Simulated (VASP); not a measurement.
Set up this calculation in VASP 6.6.1, as the native input.

```yaml
Task: relaxation of shape and atoms at fixed volume
Functional: PBE
Potentials_or_basis: VASP PAW PBE potentials, release 64 (Co, Si)
Cutoff: 600 eV
k_mesh: 16 × 16 × 14
Occupations: fermi-dirac, width 0.05 eV
Spin: no spin polarisation
Dipole_correction: no
Further_INCAR_settings: ALGO = Normal; EDIFF = 1e-07; IBRION = 2; EDIFFG = -0.005; NSW = 50; ISIF = 4
```

The structure of CoSi (WC type) lies in POSCAR:

```
CoSi
1.0
    3.1240193553      0.0000000000      0.0000000000
   -1.5620096776      2.7054801236      0.0000000000
    0.0000000000      0.0000000000      2.3653050544
Co Si
1 1
Direct
    0.0000000000      0.0000000000      0.0000000000
    0.3333333333      0.6666666667      0.5000000000
```

These files were run (other wordings do the same):

INCAR

```
PREC = Accurate
ENCUT = 600
EDIFF = 1E-7
ISMEAR = -1
SIGMA = 0.05
LREAL = False
LASPH = True
NELM = 120
ALGO = Normal
ISIF = 4
LWAVE = False
LCHARG = False
GGA = PE
IBRION = 2
NSW = 50
EDIFFG = -0.005
GGA_COMPAT = False
NELMIN = 4
```

KPOINTS

```
Automatic mesh
0
Gamma
  16 16 14
```

Potentials or basis: VASP PAW PBE potentials, release 64 (Co, Si).

Run with:

```bash
$ cat potpaw_PBE.64/Co/POTCAR potpaw_PBE.64/Si/POTCAR > POTCAR
$ mpirun -np 1 vasp_std > vasp.out
```

It gave:

The energy gained by relaxing is 26.2 meV/atom, the ionic steps are 3 and the pressure after relaxing is 62.3 GPa. The band gap on the k mesh is zero (an odd number of electrons rules out a gap without spin polarisation).

Caveat: the run has no spin polarisation.

Wall time 85 s on 1 thread of Intel(R) Xeon(R) Platinum 8488C (Sapphire Rapids) (shared host), peak memory 0.2 GiB.
